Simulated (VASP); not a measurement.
# Bi (Fm-3m) in VASP: a series of runs

The runs below take Bi through single point, relaxation of cell and atoms, with revPBE.

Everything below comes from runs of VASP 6.6.1. Logs are shortened: lines on timing, memory, paths and dates and some standing lists are left out, and cuts for length are marked.

## 1. The cell of the first run

The structure is cubic, space group Fm-3m (No. 225). The conventional cell has a = 5.066 Å, b = 5.066 Å, c = 5.066 Å, α = 90.00°, β = 90.00°, γ = 90.00°. Within 4.7 Å of Bi (site symmetry m-3m) lie 12 Bi at 3.58 Å.

This isn't the form of Bi at room conditions, which is rhombohedral.

## 2. Single point, revPBE

INCAR

```
PREC     = Accurate       # precision mode
ENCUT    = 500            # plane-wave cutoff, eV
EDIFF    = 1E-6           # SCF threshold, eV
ISMEAR   = -1             # smearing method
SIGMA    = 0.1            # smearing width, eV
LREAL    = False          # projectors in reciprocal space
LASPH    = True           # aspherical terms in the spheres
NELM     = 120            # most SCF steps
ALGO     = Normal         # electronic algorithm
ISIF     = 2              # what is computed and relaxed
LWAVE    = False          # write WAVECAR
LCHARG   = False          # write CHGCAR
GGA      = RE             # functional
NBANDS   = 14             # bands
GGA_COMPAT= False
```

KPOINTS

```
regular mesh
0
Gamma
  11 11 11
```

POSCAR

```
Bi
1.0
    0.0000000000      2.5331933874      2.5331933874
    2.5331933874      0.0000000000      2.5331933874
    2.5331933874      2.5331933874      0.0000000000
Bi
1
Direct
    0.0000000000      0.0000000000      0.0000000000
```

Potentials or basis: VASP PAW PBE potentials, release 64 (Bi_d).

Run with:

```bash
cat potpaw_PBE.64/Bi_d/POTCAR > POTCAR
mpirun -np 1 vasp_std > vasp.out
```

OUTCAR:

```text
PREC = Accurate
   ENCUT = 500
   EDIFF = 1E-6
   ISMEAR = -1
   LREAL = False
   LASPH = True
   NELM = 120
   ISIF = 2
   GGA = RE

 ion  position               nearest neighbor table
   1  0.000  0.000  0.000-

  LATTYP: Found a face centered cubic cell.
 ALAT       =     5.0663867748

  Lattice vectors:

 A1 = (   0.0000000000,   2.5331933874,   2.5331933874)
 A2 = (   2.5331933874,   0.0000000000,   2.5331933874)
 A3 = (   2.5331933874,   2.5331933874,   0.0000000000)

Analysis of symmetry for initial positions (statically):
=====================================================================
 Subroutine PRICEL returns:
 Original cell was already a primitive cell.

 Routine SETGRP: Setting up the symmetry group for a
 face centered cubic supercell.

 Subroutine GETGRP returns: Found 48 space group operations
 (whereof 48 operations were pure point group operations)
 out of a pool of 48 trial point group operations.

The static configuration has the point symmetry O_h .

Analysis of symmetry for dynamics (positions and initial velocities):
=====================================================================
 Subroutine PRICEL returns:
 Original cell was already a primitive cell.

 Routine SETGRP: Setting up the symmetry group for a
 face centered cubic supercell.

 Subroutine GETGRP returns: Found 48 space group operations
 (whereof 48 operations were pure point group operations)
 out of a pool of 48 trial point group operations.

The dynamic configuration has the point symmetry O_h .

 Subroutine INISYM returns: Found 48 space group operations
 (whereof 48 operations are pure point group operations),
 and found     1 'primitive' translations

----------------------------------------------------------------------------------------

                                     Primitive cell

  volume of cell :      32.5114

  direct lattice vectors                    reciprocal lattice vectors
     0.000000000  2.533193387  2.533193387    -0.197379325  0.197379325  0.197379325
     2.533193387  0.000000000  2.533193387     0.197379325 -0.197379325  0.197379325
     2.533193387  2.533193387  0.000000000     0.197379325  0.197379325 -0.197379325

  length of vectors
     3.582476445  3.582476445  3.582476445     0.341871019  0.341871019  0.341871019

  position of ions in fractional coordinates (direct lattice)
     0.000000000  0.000000000  0.000000000

  ion indices of the primitive-cell ions
   primitive index   ion index
                 1           1

----------------------------------------------------------------------------------------

 KPOINTS: regular mesh

Automatic generation of k-mesh.
 Grid dimensions read from file:
 generate k-points for:   11   11   11

 Generating k-lattice:

  Cartesian coordinates                     Fractional coordinates (reciprocal lattice)
    -0.017943575  0.017943575  0.017943575     0.090909091  0.000000000  0.000000000
     0.017943575 -0.017943575  0.017943575     0.000000000  0.090909091  0.000000000
     0.017943575  0.017943575 -0.017943575     0.000000000  0.000000000  0.090909091

  Length of vectors
     0.031079184  0.031079184  0.031079184

  Shift w.r.t. Gamma in fractional coordinates (k-lattice)
     0.000000000  0.000000000  0.000000000

 Subroutine IBZKPT returns following result:
 ===========================================

 Found     56 irreducible k-points:

 Following reciprocal coordinates:
            Coordinates               Weight
  0.000000  0.000000  0.000000      1.000000
  0.090909  0.000000  0.000000      8.000000
  0.181818  0.000000  0.000000      8.000000
  0.272727  0.000000  0.000000      8.000000
  0.363636  0.000000  0.000000      8.000000
  0.454545  0.000000  0.000000      8.000000
[... 16 lines left out ...]
 -0.272727  0.181818  0.000000     24.000000
 -0.181818  0.181818  0.000000     12.000000
 [... further k-points ...]
   k-points           NKPTS =     56   k-points in BZ     NKDIM =     56   number of bands    NBANDS=     14
   number of dos      NEDOS =    301   number of ions     NIONS =      1
   total plane-waves  NPLWV =  21952
   dimension x,y,z NGX =    28 NGY =   28 NGZ =   28
   dimension x,y,z NGXF=    56 NGYF=   56 NGZF=   56
   ions per type =               1
   NGX,Y,Z   is equivalent  to a cutoff of  12.99, 12.99, 12.99 a.u.
   NGXF,Y,Z  is equivalent  to a cutoff of  25.99, 25.99, 25.99 a.u.
 SYSTEM =  unknown system
   PREC   = accura    normal or accurate (medium, high low for compatibility)
   ISTART =      0    job   : 0-new  1-cont  2-samecut
   ICHARG =      2    charge: 1-file 2-atom 10-const
   ISPIN  =      1    spin polarized calculation?
   LNONCOLLINEAR =      F non collinear calculations
   LSORBIT =      F    spin-orbit coupling
   LASPH  =      T    aspherical Exc in radial PAW
   ENCUT  =  500.0 eV  36.75 Ry    6.06 a.u.   6.53  6.53  6.53*2*pi/ulx,y,z
   NELM   =    120;   NELMIN=  2; NELMDL= -5     # of ELM steps
   EDIFF  = 0.1E-05   stopping-criterion for ELM
   LREAL  =      F    real-space projection
   EDIFFG = 0.1E-04   stopping-criterion for IOM
   NSW    =      0    number of steps for IOM
   IBRION =     -1    ionic relax: 0-MD 1-quasi-New 2-CG
   NFREE  =      0    steps in history (QN), initial steepest desc. (CG)
   ISIF   =      2    stress and relaxation
   ISYM   =      2    0-nonsym 1-usesym 2-fastsym
   POTIM  = 0.5000    time-step for ionic-motion
   TEBEG  =    0.0;   TEEND  =   0.0 temperature during run
   PSTRESS=    0.0 pullay stress
   NELECT =      15.0000    total number of electrons
   NUPDOWN=      -1.0000    fix difference up-down
   EMIN   =  10.00;   EMAX   =-10.00  energy-range for DOS
   EFERMI =   0.00;   METHOD = LEGACY
   ISMEAR =    -1;   SIGMA  =   0.10  broadening in eV -4-tet -1-fermi 0-gaus
   EFERMI_NEDOS =   21; number of points for ismear=-14 and -15
   IALGO  =     38    algorithm
   IMIX   =      4    mixing-type and parameters
     AMIX     =   0.40;   BMIX     =  1.00
     AMIX_MAG =   1.60;   BMIX_MAG =  1.00
  volume/ion in A,a.u.               =      32.51       219.40
  Fermi-wavevector in a.u.,A,eV,Ry     =   1.265009  2.390520 21.772688  1.600247
  Thomas-Fermi vector in A             =   2.398284
   LORBIT       =      0    0 simple, 1 ext, 2 COOP (PROOUT), +10 PAW based schemes
   GGA     = RE    functional components
   LHFCALC =     F    Hartree Fock is set to
   AEXX    =    0.0000 exact exchange contribution
   IVDW    =     0    specifies the selected vdW correction
   LEPSILON=     F    determine dielectric tensor
   LRPA    =     F    only Hartree local field effects (RPA)
 non-spin polarized calculation
  energy-cutoff  :      500.00
  volume of cell :       32.51
 maximum number of plane-waves:       869
 NGX is ok and might be reduce to    28

 number of electron      14.9999995 magnetization

 Free energy of the ion-electron system (eV)
  ---------------------------------------------------
  ext. energy  EPLUGINS =         0.00000000
  ---------------------------------------------------
  free energy    TOTEN  =        -3.37997207 eV

  energy without entropy =       -3.34939502  energy(sigma->0) =       -3.36468354

 E-fermi :   7.5684     XC(G=0): -10.0300

 val. band max:        7.5486917230   @ k =  -0.2727   0.1818   0.0000
 cond. band min:       7.5813949463   @ k =  -0.3636   0.4545   0.0909
 fundamental gap:      0.0327032233
 Fermi energy:         7.5683893165

 k-point     1 :       0.0000    0.0000    0.0000
  band No.  band energies     occupation
      1     -15.5728      2.00000
      2     -15.5728      2.00000
      3     -15.5728      2.00000
      4     -15.5141      2.00000
      5     -15.5141      2.00000
      6      -5.7576      2.00000
      7      12.2221      0.00000
      8      12.2221      0.00000
      9      12.2221      0.00000
     10      15.8803      0.00000
     11      16.6082      0.00000
     12      18.1169      0.00000
     13      18.1169      0.00000
     14      18.1169      0.00000

 k-point     2 :       0.0909    0.0000    0.0000
  band No.  band energies     occupation
      1     -15.5717      2.00000
      2     -15.5675      2.00000
      3     -15.5675      2.00000
      4     -15.5139      2.00000
      5     -15.5139      2.00000
      6      -5.6229      2.00000
      7      10.7285      0.00000
      8      12.0664      0.00000
      9      12.0664      0.00000
     10      15.8513      0.00000
     11      16.9826      0.00000
     12      18.3943      0.00000
     13      18.3943      0.00000
     14      19.6465      0.00000

 k-point     3 :       0.1818    0.0000    0.0000
  band No.  band energies     occupation
      1     -15.5693      2.00000
      2     -15.5583      2.00000
      3     -15.5583      2.00000
      4     -15.5082      2.00000
      5     -15.5082      2.00000
      6      -5.2261      2.00000
      7       8.2582      0.00202
      8      11.6958      0.00000
      9      11.6958      0.00000
     10      15.1839      0.00000
     11      18.5915      0.00000
     12      18.6594      0.00000
     13      18.6594      0.00000
     14      18.7889      0.00000

 k-point     4 :       0.2727    0.0000    0.0000
  band No.  band energies     occupation
      1     -15.5668      2.00000
      2     -15.5575      2.00000
      3     -15.5575      2.00000
      4     -15.4895      2.00000
      5     -15.4895      2.00000
      6      -4.5989      2.00000
      7       5.8914      2.00000
      8      11.2811      0.00000
      9      11.2811      0.00000
     10      14.7950      0.00000
     11      17.5836      0.00000
     12      18.0063      0.00000
     13      18.0063      0.00000
     14      20.4965      0.00000

 k-point     5 :       0.3636    0.0000    0.0000
  band No.  band energies     occupation
      1     -15.5649      2.00000
      2     -15.5624      2.00000
      3     -15.5624      2.00000
      4     -15.4665      2.00000
      5     -15.4665      2.00000
      6      -3.8382      2.00000
      7       3.9225      2.00000
      8      10.9463      0.00000
      9      10.9463      0.00000
     10      14.6345      0.00000
     11      16.7088      0.00000
[... 276 lines left out ...]
 k-point    22 :      -0.3636    0.1818    0.0000
  band No.  band energies     occupation
      1     -15.5715      2.00000
      2     -15.5413      2.00000
      3     -15.5350      2.00000
      4     -15.4699      2.00000
      5     -15.4695      2.00000
      6      -3.0295      2.00000
      7       3.5127      2.00000
      8       7.4527      1.52164
      9      10.2935      0.00000
     10      14.2653      0.00000
     11      17.4891      0.00000
     12      18.4963      0.00000
     13      21.6053      0.00000
     14      21.7318      0.00000

 k-point    23 :      -0.2727    0.1818    0.0000
  band No.  band energies     occupation
      1     -15.5628      2.00000
      2     -15.5511      2.00000
      3     -15.5318      2.00000
      4     -15.4980      2.00000
      5     -15.4686      2.00000
      6      -3.6940      2.00000
      7       4.8510      2.00000
      8       7.5487      1.09817
      9      10.9763      0.00000
     10      14.9795      0.00000
     11      17.3714      0.00000
     12      18.3755      0.00000
     13      19.6367      0.00000
     14      20.1148      0.00000

 k-point    24 :      -0.1818    0.1818    0.0000
  band No.  band energies     occupation
      1     -15.5625      2.00000
      2     -15.5553      2.00000
      3     -15.5297      2.00000
      4     -15.5231      2.00000
      5     -15.4764      2.00000
      6      -4.3902      2.00000
      7       6.3770      1.99999
      8       8.3093      0.00121
      9      11.6491      0.00000
     10      15.9782      0.00000
     11      17.0872      0.00000
     12      18.1927      0.00000
     13      18.3404      0.00000
     14      19.0537      0.00000

 [... further k-points ...]

------------------------ aborting loop because EDIFF is reached ----------------------------------------

  FORCE on cell =-STRESS in cart. coord.  units (eV):
  Direction    XX          YY          ZZ          XY          YZ          ZX
  --------------------------------------------------------------------------------------
  -------------------------------------------------------------------------------------
  Total       -0.0092473     -0.0092473     -0.0092473     -0.0000000     -0.0000000      0.0000000
  in kB       -0.4557119     -0.4557119     -0.4557119     -0.0000000     -0.0000000      0.0000000
  external PRESSURE =      -0.4557119 kB  Pullay stress =       0.0000000 kB

 VOLUME and BASIS-vectors are now :
 -----------------------------------------------------------------------------
  energy-cutoff  :      500.00
  volume of cell :       32.51
      direct lattice vectors                 reciprocal lattice vectors
     0.000000000  2.533193387  2.533193387    -0.197379325  0.197379325  0.197379325
     2.533193387  0.000000000  2.533193387     0.197379325 -0.197379325  0.197379325
     2.533193387  2.533193387  0.000000000     0.197379325  0.197379325 -0.197379325

 POSITION                                       TOTAL-FORCE (eV/Angst)
 -----------------------------------------------------------------------------------
      0.00000      0.00000      0.00000         0.000000      0.000000     -0.000000
 -----------------------------------------------------------------------------------
    total drift:                               -0.000000     -0.000000     -0.000000

  FREE ENERGIE OF THE ION-ELECTRON SYSTEM (eV)
  ---------------------------------------------------
  free  energy   TOTEN  =        -3.3799720658 eV

  energy  without entropy=       -3.3493950233  energy(sigma->0) =       -3.36468354
```

Wall time 18 s (1 thread of Intel Xeon 8481C, shared host); peak memory 0.17 GiB.

Results:

| Quantity | Value |
| --- | --- |
| Free energy | -3.3800 eV |
| Pressure | 0.0 GPa |
| Band gap on the k mesh | zero (an odd number of electrons rules out a gap without spin polarisation) |

Levels at points of the mesh, in eV from the Fermi level:
```tsv
k point	band 4	band 5	band 6	band 7	band 8	band 9	band 10	band 11
(0.00, 0.00, 0.00)	-23.08	-23.08	-13.33	4.65	4.65	4.65	8.31	9.04
```

Caveat: the PAW data sets were made with another functional, which shifts forces and pressure a little; spin-orbit coupling is left out, which moves the levels of the heavy elements.

## 3. Relaxation of cell and atoms, revPBE

This run uses another cell than the first one, of 31.85 Å³/atom.

INCAR

```
SYSTEM = Bi
PREC     = Accurate       ! precision mode
ENCUT    = 500            ! plane-wave cutoff, eV
EDIFF    = 1E-7           ! SCF threshold, eV
ISMEAR   = -1             ! smearing method
SIGMA    = 0.1            ! smearing width, eV
LREAL    = .FALSE.        ! projectors in reciprocal space
LASPH    = .TRUE.         ! aspherical terms in the spheres
NELM     = 120            ! most SCF steps
ALGO     = Normal         ! electronic algorithm
ISIF     = 3              ! what is computed and relaxed
LWAVE    = .FALSE.        ! write WAVECAR
LCHARG   = .FALSE.        ! write CHGCAR
GGA      = RE             ! functional
IBRION   = 2              ! ionic algorithm
NSW      = 80             ! ionic steps
EDIFFG   = -0.01          ! ionic threshold
GGA_COMPAT= .FALSE.      
NELMIN   = 4
```

KPOINTS

```
Automatic mesh
0
G
  11 11 11
  0 0 0
```

POSCAR

```
Bi
1.0
    0.0000000000      2.5158775227      2.5158775227
    2.5158775227      0.0000000000      2.5158775227
    2.5158775227      2.5158775227      0.0000000000
Bi
1
Direct
    0.0000000000      0.0000000000      0.0000000000
```

Potentials or basis: VASP PAW PBE potentials, release 64 (Bi_d).

Run with:

```bash
cat potpaw_PBE.64/Bi_d/POTCAR > POTCAR
mpirun -np 1 vasp_std > vasp.out
```

Run time: 44 s. Hardware: 1 thread of Intel Xeon 8481C, shared host; peak memory 0.17 GiB.

The run converged. Its results:

```
Free energy                           : -3.3797 eV
Relaxed volume                        : 32.48 Å³/atom
Relaxed cell                          : a = 3.581 Å, b = 3.581 Å, c = 3.581 Å, α = 60.00°, β = 60.00°, γ = 60.00°
Space group after relaxing (to 0.1 Å) : Fm-3m (No. 225)
Energy gained by relaxing             : 1.9 meV/atom
Ionic steps                           : 3
Pressure after relaxing               : 0.0 GPa
Band gap on the k mesh                : zero (an odd number of electrons rules out a gap without spin polarisation)
```

Step by step:
```csv
step,energy change (eV),largest force (eV/Å),pressure (GPa),volume (Å³)
1,0.0000,0.0000,0.97,31.85
2,-0.0015,0.0000,-0.38,32.75
3,-0.0019,0.0000,-0.01,32.48
```

Final structure:
```xyz
1
Lattice="0.0000 2.5323 2.5323 2.5323 0.0000 2.5323 2.5323 2.5323 0.0000" Properties=species:S:1:pos:R:3 pbc="T T T"
Bi    0.0000    0.0000    0.0000
```

Levels at points of the mesh, in eV from the Fermi level:
```
           k point  band 5  band 6  band 7  band 8  band 9  band 10
(0.00, 0.00, 0.00)  -23.08  -13.33    4.66    4.66    4.66     8.32
```

Caveat: the PAW data sets were made with another functional, which shifts forces and pressure a little; spin-orbit coupling is left out, which moves the levels of the heavy elements.

The gap in the log of VASP goes by the Fermi energy; the results here count the filled bands.